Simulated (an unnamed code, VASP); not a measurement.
**HgSe: VASP beside the unnamed code**

INCAR

```
ALGO     = Normal         # electronic algorithm
EDIFF    = 1E-6           # SCF threshold, eV
ENCUT    = 500            # plane-wave cutoff, eV
GGA      = PE             # functional
GGA_COMPAT= F            
ISIF     = 2              # what is computed and relaxed
ISMEAR   = -1             # smearing method
LASPH    = T              # aspherical terms in the spheres
LCHARG   = F              # write CHGCAR
LREAL    = F              # projectors in reciprocal space
LWAVE    = F              # write WAVECAR
NBANDS   = 16             # bands
NELM     = 120            # most SCF steps
PREC     = Accurate       # precision mode
SIGMA    = 0.04           # smearing width, eV
```

KPOINTS

```
k-points
0
Gamma
  6 6 6
```

File POSCAR:

```
HgSe
1.0
    0.0000000000      3.0390000000      3.0390000000
    3.0390000000      0.0000000000      3.0390000000
    3.0390000000      3.0390000000      0.0000000000
Hg Se
1 1
Direct
    0.0000000000      0.0000000000      0.0000000000
    0.7500000000      0.7500000000      0.7500000000
```

Contents of input.yaml:

```yaml
crystal:
  lattice:
    - [0.0, 3.039, 3.039]
    - [3.039, 0.0, 3.039]
    - [3.039, 3.039, 0.0]
  atoms:
    - { symbol: Hg, position: [0.0, 0.0, 0.0] }
    - { symbol: Se, position: [0.75, 0.75, 0.75] }
kpoints:
  mp_grid: { grid: [6, 6, 6] }
scf:
  occupations: { method: fermi_dirac, width: 0.04 }
hamiltonian:
  xc: pbe
  pseudopotentials: { kind: all_electron, lapw: { basis_error: 0.002 } }
output:
  forces: true
  stress: true
  eigenvalues: true
```

Alike in both runs: task single point; functional PBE; k mesh 6 × 6 × 6; occupations fermi-dirac, width 0.04 eV; no spin polarisation.

|  | VASP | unnamed code |
| --- | --- | --- |
| version | VASP 6.6.1 | unnamed code |
| potentials or method | VASP PAW PBE potentials, release 64 (Hg, Se), cutoff 500 eV | all-electron LAPW, scalar-relativistic |

The unnamed code gave:

```
gap on the k mesh at the Fermi level (eV) : none
pressure (GPa)                            : 4.8
```

Task: Which values does VASP return?

Result: gap on the k mesh at the Fermi level (eV): none; pressure (GPa): 5.1.

A gap of «none» marks a metal or a gap that the smearing closes. The unnamed code ran all-electron here, and VASP with PAW potentials.

Neither program's run includes spin-orbit coupling. Noted on the unnamed code's run: the k mesh is thin for a metal, which can move the energy by tens of meV per atom.

Run times:

|  | VASP | unnamed code |
| --- | --- | --- |
| wall time | not given | 10 s |
| run on | 1 core | 1 thread |
| processor | Intel Xeon Platinum 8488C (Sapphire Rapids) | Arm Neoverse V2 |
| launch command | `mpirun -np 1 vasp_std > vasp.out` | `dft run input.yaml --threads 1 --pin off --max-ram 2560MiB --backend cpu --events-out ev --progress --plain --runs-dir out` |

Each run was timed once on a shared host, so it is rough. A run may also have computed things that aren't shown. The unnamed code was a development build. These times show the scale of the cost.
